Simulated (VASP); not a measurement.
# Pt (P6/mmm) in VASP: single point with PBEsol

Aim: the single point of Pt with PBEsol.

Program: VASP 6.6.1. These are calculated values, not measurements. Logs are shortened: lines on timing, memory, paths and dates and some standing lists are left out, and cuts for length are marked.

## 1. The cell of the first run

The structure is hexagonal, space group P6/mmm (No. 191). Conventional cell: a = 2.362 Å, b = 2.362 Å, c = 2.296 Å, α = 90.00°, β = 90.00°, γ = 120.00°. Pt (site symmetry 6/mmm) has 8 Pt at 2.30 to 2.36 Å within 3.0 Å.

This isn't the form of Pt at room conditions, which is fcc.

## 2. Single point, PBEsol

Contents of INCAR:

```
  PREC = Accurate
  ENCUT = 500
  EDIFF = 1E-6
  ISMEAR = -1
  SIGMA = 0.1
  LREAL = False
  LASPH = True
  NELM = 120
  ALGO = Normal
  ISIF = 2
  LWAVE = False
  LCHARG = True
  GGA = PS
  LELF = True
  LVHAR = True
  NBANDS = 11
  GGA_COMPAT = False
```

Contents of KPOINTS:

```
regular mesh
0
Gamma
  18 18 17
```

Contents of POSCAR:

```
Pt
1.0
    2.3622210063      0.0000000000      0.0000000000
   -1.1811105032      2.0457434008      0.0000000000
    0.0000000000      0.0000000000      2.2955151776
Pt
1
Direct
    0.0000000000      0.0000000000      0.0000000000
```

Potentials or basis: VASP PAW PBE potentials, release 64 (Pt).

On the command line:

```console
> cat potpaw_PBE.64/Pt/POTCAR > POTCAR
> mpirun -np 1 vasp_std > vasp.out
```

OUTCAR:

```text
PREC = Accurate
   ENCUT = 500
   EDIFF = 1E-6
   ISMEAR = -1
   LREAL = False
   LASPH = True
   NELM = 120
   ISIF = 2
   GGA = PS

 ion  position               nearest neighbor table
   1  0.000  0.000  0.000-

  LATTYP: Found a hexagonal cell.
 ALAT       =     2.3622210063
 C/A-ratio  =     0.9717613938

  Lattice vectors:

 A1 = (   2.3622210063,   0.0000000000,   0.0000000000)
 A2 = (  -1.1811105032,   2.0457434008,   0.0000000000)
 A3 = (   0.0000000000,   0.0000000000,   2.2955151776)

Analysis of symmetry for initial positions (statically):
=====================================================================
 Subroutine PRICEL returns:
 Original cell was already a primitive cell.

 Routine SETGRP: Setting up the symmetry group for a
 hexagonal supercell.

 Subroutine GETGRP returns: Found 24 space group operations
 (whereof 24 operations were pure point group operations)
 out of a pool of 24 trial point group operations.

The static configuration has the point symmetry D_6h.

Analysis of symmetry for dynamics (positions and initial velocities):
=====================================================================
 Subroutine PRICEL returns:
 Original cell was already a primitive cell.

 Routine SETGRP: Setting up the symmetry group for a
 hexagonal supercell.

 Subroutine GETGRP returns: Found 24 space group operations
 (whereof 24 operations were pure point group operations)
 out of a pool of 24 trial point group operations.

The dynamic configuration has the point symmetry D_6h.

 Subroutine INISYM returns: Found 24 space group operations
 (whereof 24 operations are pure point group operations),
 and found     1 'primitive' translations

----------------------------------------------------------------------------------------

                                     Primitive cell

  volume of cell :      11.0931

  direct lattice vectors                    reciprocal lattice vectors
     2.362221006  0.000000000  0.000000000     0.423330415  0.244409929  0.000000000
    -1.181110503  2.045743401  0.000000000     0.000000000  0.488819859  0.000000000
     0.000000000  0.000000000  2.295515178     0.000000000  0.000000000  0.435632058

  length of vectors
     2.362221006  2.362221006  2.295515178     0.488819859  0.488819859  0.435632058

  position of ions in fractional coordinates (direct lattice)
     0.000000000  0.000000000  0.000000000

  ion indices of the primitive-cell ions
   primitive index   ion index
                 1           1

----------------------------------------------------------------------------------------

 KPOINTS: regular mesh

Automatic generation of k-mesh.
 Grid dimensions read from file:
 generate k-points for:   18   18   17

 Generating k-lattice:

  Cartesian coordinates                     Fractional coordinates (reciprocal lattice)
     0.023518356  0.013578329  0.000000000     0.055555556 -0.000000000  0.000000000
     0.000000000  0.027156659  0.000000000     0.000000000  0.055555556  0.000000000
     0.000000000  0.000000000  0.025625415     0.000000000  0.000000000  0.058823529

  Length of vectors
     0.027156659  0.027156659  0.025625415

  Shift w.r.t. Gamma in fractional coordinates (k-lattice)
     0.000000000  0.000000000  0.000000000

 Subroutine IBZKPT returns following result:
 ===========================================

 Found    333 irreducible k-points:

 Following reciprocal coordinates:
            Coordinates               Weight
  0.000000  0.000000  0.000000      1.000000
  0.055556  0.000000  0.000000      6.000000
  0.111111  0.000000  0.000000      6.000000
  0.166667  0.000000  0.000000      6.000000
  0.222222  0.000000  0.000000      6.000000
  0.277778  0.000000  0.000000      6.000000
[... 16 lines left out ...]
  0.333333  0.111111  0.000000     12.000000
  0.388889  0.111111  0.000000     12.000000
 [... further k-points ...]
   k-points           NKPTS =    333   k-points in BZ     NKDIM =    333   number of bands    NBANDS=     11
   number of dos      NEDOS =    301   number of ions     NIONS =      1
   total plane-waves  NPLWV =   5832
   dimension x,y,z NGX =    18 NGY =   18 NGZ =   18
   dimension x,y,z NGXF=    36 NGYF=   36 NGZF=   36
   ions per type =               1
   NGX,Y,Z   is equivalent  to a cutoff of  12.67, 12.67, 13.04 a.u.
   NGXF,Y,Z  is equivalent  to a cutoff of  25.34, 25.34, 26.07 a.u.
 SYSTEM =  unknown system
   PREC   = accura    normal or accurate (medium, high low for compatibility)
   ISTART =      0    job   : 0-new  1-cont  2-samecut
   ICHARG =      2    charge: 1-file 2-atom 10-const
   ISPIN  =      1    spin polarized calculation?
   LNONCOLLINEAR =      F non collinear calculations
   LSORBIT =      F    spin-orbit coupling
   LASPH  =      T    aspherical Exc in radial PAW
   ENCUT  =  500.0 eV  36.75 Ry    6.06 a.u.   4.31  4.31  4.19*2*pi/ulx,y,z
   NELM   =    120;   NELMIN=  2; NELMDL= -5     # of ELM steps
   EDIFF  = 0.1E-05   stopping-criterion for ELM
   LREAL  =      F    real-space projection
   EDIFFG = 0.1E-04   stopping-criterion for IOM
   NSW    =      0    number of steps for IOM
   IBRION =     -1    ionic relax: 0-MD 1-quasi-New 2-CG
   NFREE  =      0    steps in history (QN), initial steepest desc. (CG)
   ISIF   =      2    stress and relaxation
   ISYM   =      2    0-nonsym 1-usesym 2-fastsym
   POTIM  = 0.5000    time-step for ionic-motion
   TEBEG  =    0.0;   TEEND  =   0.0 temperature during run
   PSTRESS=    0.0 pullay stress
   NELECT =      10.0000    total number of electrons
   NUPDOWN=      -1.0000    fix difference up-down
   EMIN   =  10.00;   EMAX   =-10.00  energy-range for DOS
   EFERMI =   0.00;   METHOD = LEGACY
   ISMEAR =    -1;   SIGMA  =   0.10  broadening in eV -4-tet -1-fermi 0-gaus
   EFERMI_NEDOS =   21; number of points for ismear=-14 and -15
   IALGO  =     38    algorithm
   IMIX   =      4    mixing-type and parameters
     AMIX     =   0.40;   BMIX     =  1.00
     AMIX_MAG =   1.60;   BMIX_MAG =  1.00
  volume/ion in A,a.u.               =      11.09        74.86
  Fermi-wavevector in a.u.,A,eV,Ry     =   1.581458  2.988521 34.028281  2.501008
  Thomas-Fermi vector in A             =   2.681530
   LORBIT       =      0    0 simple, 1 ext, 2 COOP (PROOUT), +10 PAW based schemes
   GGA     = PS    functional components
   LHFCALC =     F    Hartree Fock is set to
   AEXX    =    0.0000 exact exchange contribution
   IVDW    =     0    specifies the selected vdW correction
   LEPSILON=     F    determine dielectric tensor
   LRPA    =     F    only Hartree local field effects (RPA)
 non-spin polarized calculation
  energy-cutoff  :      500.00
  volume of cell :       11.09
 maximum number of plane-waves:       302
 NGX is ok and might be reduce to    18

 number of electron      10.0000002 magnetization

 Free energy of the ion-electron system (eV)
  ---------------------------------------------------
  ext. energy  EPLUGINS =         0.00000000
  ---------------------------------------------------
  free energy    TOTEN  =        -4.09895842 eV

  energy without entropy =       -4.07779555  energy(sigma->0) =       -4.08837698

 E-fermi :  17.9225     XC(G=0): -15.4149

 val. band max:       17.9119247295   @ k =   0.1111   0.0000   0.0588
 cond. band min:      17.9273903283   @ k =   0.4444   0.1111   0.4706
 fundamental gap:      0.0154655987
 Fermi energy:        17.9225469743

 k-point     1 :       0.0000    0.0000    0.0000
  band No.  band energies     occupation
      1       4.0342      2.00000
      2       7.3309      2.00000
      3      11.7454      2.00000
      4      11.7454      2.00000
      5      18.9195      0.00009
      6      18.9195      0.00009
      7      31.7482      0.00000
      8      34.0655      0.00000
      9      42.5833      0.00000
     10      42.5833      0.00000
     11      45.2779      0.00000

 k-point     2 :       0.0556    0.0000    0.0000
  band No.  band energies     occupation
      1       4.2203      2.00000
      2       7.4064      2.00000
      3      11.5871      2.00000
      4      11.9103      2.00000
      5      18.6947      0.00089
      6      18.8835      0.00013
      7      32.1547      0.00000
      8      34.4471      0.00000
      9      41.1965      0.00000
     10      42.2352      0.00000
     11      46.2218      0.00000

 k-point     3 :       0.1111    0.0000    0.0000
  band No.  band energies     occupation
      1       4.7460      2.00000
      2       7.6272      2.00000
      3      11.1899      2.00000
      4      12.3985      2.00000
      5      18.0947      0.30323
      6      18.7811      0.00037
      7      33.2764      0.00000
      8      35.5020      0.00000
      9      38.9627      0.00000
     10      41.3420      0.00000
     11      46.8777      0.00000

 k-point     4 :       0.1667    0.0000    0.0000
  band No.  band energies     occupation
      1       5.5026      2.00000
      2       7.9512      2.00000
      3      10.7834      2.00000
      4      13.1899      2.00000
      5      17.2808      1.99674
      6      18.6271      0.00174
      7      34.6458      0.00000
      8      36.9858      0.00000
      9      37.0127      0.00000
     10      40.1536      0.00000
     11      46.5695      0.00000
[... 239 lines left out ...]
 k-point    22 :       0.2778    0.1111    0.0000
  band No.  band energies     occupation
      1       7.5372      2.00000
      2       8.6280      2.00000
      3      11.8737      2.00000
      4      14.9205      2.00000
      5      17.7122      1.78246
      6      18.1005      0.28864
      7      30.1036      0.00000
      8      33.8500      0.00000
      9      39.2353      0.00000
     10      42.3183      0.00000
     11      45.2972      0.00000

 k-point    23 :       0.3333    0.1111    0.0000
  band No.  band energies     occupation
      1       7.3093      2.00000
      2       8.9221      2.00000
      3      13.3054      2.00000
      4      14.4679      2.00000
      5      17.5199      1.96497
      6      19.5814      0.00000
      7      28.4926      0.00000
      8      32.7020      0.00000
      9      37.7806      0.00000
     10      42.7917      0.00000
     11      46.7349      0.00000

 k-point    24 :       0.3889    0.1111    0.0000
  band No.  band energies     occupation
      1       7.0996      2.00000
      2       9.1696      2.00000
      3      14.1858      2.00000
      4      14.4905      2.00000
      5      17.3965      1.98967
      6      20.7051      0.00000
      7      27.2720      0.00000
      8      31.7750      0.00000
      9      36.8998      0.00000
     10      42.8931      0.00000
     11      45.8713      0.00000

 [... further k-points ...]

------------------------ aborting loop because EDIFF is reached ----------------------------------------

  FORCE on cell =-STRESS in cart. coord.  units (eV):
  Direction    XX          YY          ZZ          XY          YZ          ZX
  --------------------------------------------------------------------------------------
  -------------------------------------------------------------------------------------
  Total       17.4413842     17.4413842     17.2736597     -0.0000000     -0.0000000      0.0000000
  in kB     2519.0667608   2519.0667608   2494.8422343     -0.0000001     -0.0000000      0.0000000
  external PRESSURE =    2510.9919186 kB  Pullay stress =       0.0000000 kB

 VOLUME and BASIS-vectors are now :
 -----------------------------------------------------------------------------
  energy-cutoff  :      500.00
  volume of cell :       11.09
      direct lattice vectors                 reciprocal lattice vectors
     2.362221006  0.000000000  0.000000000     0.423330415  0.244409929  0.000000000
    -1.181110503  2.045743401  0.000000000     0.000000000  0.488819859  0.000000000
     0.000000000  0.000000000  2.295515178     0.000000000  0.000000000  0.435632058

 POSITION                                       TOTAL-FORCE (eV/Angst)
 -----------------------------------------------------------------------------------
      0.00000      0.00000      0.00000         0.000000      0.000000      0.000000
 -----------------------------------------------------------------------------------
    total drift:                                0.000000      0.000000      0.000000

  FREE ENERGIE OF THE ION-ELECTRON SYSTEM (eV)
  ---------------------------------------------------
  free  energy   TOTEN  =        -4.0989584150 eV

  energy  without entropy=       -4.0777955488  energy(sigma->0) =       -4.08837698
```

It took 32 s on 1 thread of Intel Xeon 8481C, shared host; peak memory 0.16 GiB.

Results:

```
Free energy            : -4.0990 eV
Pressure               : 251.1 GPa
Band gap on the k mesh : zero (bands 5 and 6 overlap by 6.07 eV)
```

Stress tensor (GPa, compression positive):
```
251.91   0.00   0.00
  0.00 251.91   0.00
  0.00   0.00 249.48
```

Levels at points of the mesh, in eV from the Fermi level:
| k point | band 3 | band 4 | band 5 | band 6 | band 7 | band 8 |
| --- | --- | --- | --- | --- | --- | --- |
| (0.00, 0.00, 0.00) | -6.18 | -6.18 | 1.00 | 1.00 | 13.83 | 16.14 |
| (0.50, 0.00, 0.00) | -4.00 | -1.46 | -0.10 | 1.72 | 9.49 | 15.13 |

Caveat: the cell stands under pressure; the PAW data sets were made with another functional, which shifts forces and pressure a little; spin-orbit coupling is left out, which moves the levels of the heavy elements.
